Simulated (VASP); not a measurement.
**HgTe: single point with PBE**

The system is HgTe.

```
Hg Te
1.0
     3.00707   -3.52604    0.00000
     3.00707    3.52604    0.00000
     0.00000    0.00000    5.72036
Hg Te
2 2
Direct
  0.33194 0.66806 0.75000
  0.66806 0.33194 0.25000
  0.77075 0.22925 0.75000
  0.22925 0.77075 0.25000
```

This cell differs from its parent crystal: ratio of the length along z to the lengths across it x 0.96, volume and fractional coordinates fixed.

```json
{
 "Program": "VASP 6.6.1",
 "Task": "single point",
 "Functional": "PBE",
 "Potentials or basis": "VASP PAW PBE potentials, release 64 (Hg, Te)",
 "Cutoff": "520 eV",
 "k mesh": "12 × 12 × 10",
 "Occupations": "gaussian, width 0.15 eV",
 "Spin": "no spin polarisation"
}
```

- Pressure: 0.5 GPa
- Largest force: 0.095 eV/Å
- Band gap on the k mesh: zero (bands 18 and 19 overlap by 2.06 eV)

Forces on the atoms (eV/Å):
```
Hg   0.000 -0.025  0.000
Hg   0.000  0.025  0.000
Te   0.000 -0.095  0.000
Te   0.000  0.095  0.000
```

Stress tensor (GPa, compression positive):
```
-0.54  0.00  0.00
 0.00  0.06  0.00
 0.00  0.00  1.92
```

Levels at points of the mesh, in eV from the Fermi level:
```tsv
k point	band 14	band 15	band 16	band 17	band 18	band 19	band 20	band 21	band 22	band 23
(0.00, 0.00, 0.00)	-2.70	-2.60	-2.39	-0.78	-0.62	-0.38	-0.08	4.02	5.22	6.35
(0.50, 0.00, 0.00)	-3.75	-2.54	-1.94	-0.76	-0.73	1.25	2.34	3.30	4.53	5.17
(0.50, 0.50, 0.00)	-3.94	-2.30	-1.93	-1.81	-1.71	-1.51	-1.05	3.83	5.45	7.15
(0.00, 0.00, 0.50)	-3.69	-1.74	-1.74	-1.05	-1.05	1.81	1.81	4.89	4.89	5.09
(0.50, 0.00, 0.50)	-5.30	-0.88	-0.88	0.46	0.46	1.98	1.98	3.86	3.86	4.64
(0.50, 0.50, 0.50)	-4.47	-2.78	-2.78	-2.77	-2.77	2.50	2.50	5.70	5.70	6.55
```

It took 7.8 min on 1 thread of Oxide Virtual Turin-like Processor, on a shared host, peak memory 0.73 GiB.

Caveat: spin-orbit coupling is left out, which moves the levels of the heavy elements.
